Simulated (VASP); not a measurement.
Si3N2:

```
Si N
1.0
     2.74856    1.58688    2.21956
    -2.74856    1.58688    2.21956
     0.00000   -3.17376    2.21956
Si N
3 2
Direct
  0.00000 0.25000 0.75000
  0.75000 0.00000 0.25000
  0.25000 0.75000 0.00000
  0.26000 0.26000 0.26000
  0.74000 0.74000 0.74000
```

The cell was generated, and may not be a known phase.

```yaml
Program: VASP 6.6.1
Task: relaxation of cell and atoms
Functional: PBE
Potentials_or_basis: VASP PAW PBE potentials, release 64 (Si, N)
Cutoff: 600 eV
k_mesh: 4 × 4 × 4
Occupations: gaussian, width 0.2 eV
Spin: no spin polarisation
```

At the start: pressure 14.2 GPa; volume 11.62 Å³/atom.

Q: Where does the relaxation end?

A: Over 25 steps the energy falls by 1159.1 meV/atom and the volume is 13.26 Å³/atom (+14.1 %); space group R32 (No. 155, to 0.1 Å) before and after.

The path:
| step | energy change (eV) | largest force (eV/Å) | pressure (GPa) | volume (Å³) |
| --- | --- | --- | --- | --- |
| 1 | 0.0000 | 1.7589 | 14.17 | 58.09 |
| 2 | -1.2906 | 1.4582 | -7.32 | 66.98 |
| 3 | -1.7179 | 1.7846 | -16.88 | 75.91 |
| 4 | -2.4372 | 2.0260 | -17.88 | 76.75 |
| 5 | -3.8417 | 2.1065 | -13.34 | 78.27 |
| 6 | -3.9109 | 1.9157 | -10.76 | 78.42 |
| 7 | -3.9029 | 1.9870 | -11.65 | 78.38 |
| 8 | -4.2869 | 1.7688 | -7.73 | 74.18 |
| 9 | -4.6503 | 1.3500 | 3.36 | 66.52 |
| 10 | -4.6564 | 1.2932 | 5.72 | 65.32 |
| 11 | -4.9485 | 1.5554 | 4.65 | 64.33 |
| 12 | -5.1627 | 1.3975 | 1.49 | 60.99 |
| 13 | -5.2336 | 1.6470 | 2.18 | 62.27 |
| 14 | -5.2365 | 1.6068 | 1.96 | 61.99 |
| 15 | -5.4883 | 0.9440 | 1.57 | 61.94 |
| 16 | -5.5619 | 0.9520 | 1.00 | 61.88 |
| 17 | -5.7189 | 0.2901 | 5.82 | 62.37 |
| 18 | -5.7207 | 0.2748 | 5.30 | 62.33 |
| 19 | -5.7734 | 0.2704 | -0.37 | 65.47 |
| 20 | -5.7735 | 0.2758 | -0.58 | 65.59 |
| 21 | -5.7840 | 0.1614 | 0.15 | 65.85 |
| 22 | -5.7851 | 0.1136 | 0.48 | 65.97 |
| 23 | -5.7928 | 0.0409 | -0.42 | 66.49 |
| 24 | -5.7938 | 0.0648 | -0.86 | 66.74 |
| 25 | -5.7957 | 0.0461 | 0.15 | 66.30 |

Final structure:
```
CELL_PARAMETERS angstrom
2.63553 1.52162 2.75547
-2.63553 1.52162 2.75547
0.00000 -3.04325 2.75547
ATOMIC_POSITIONS crystal
Si 0.00000 0.32697 0.67303
Si 0.67303 0.00000 0.32697
Si 0.32697 0.67303 0.00000
N 0.33216 0.33216 0.33216
N 0.66784 0.66784 0.66784
```

Caveat: the relaxation stopped at a loose force limit of 0.08 eV/Å, so its end isn't a converged minimum.

The PBE cell relaxation behind this (5 atoms in its input) took 4 min of wall time on one MPI rank of Intel Xeon (Emerald Rapids). Launch command: `mpirun -np 1 vasp_std > vasp.out`. The host was shared with other jobs.
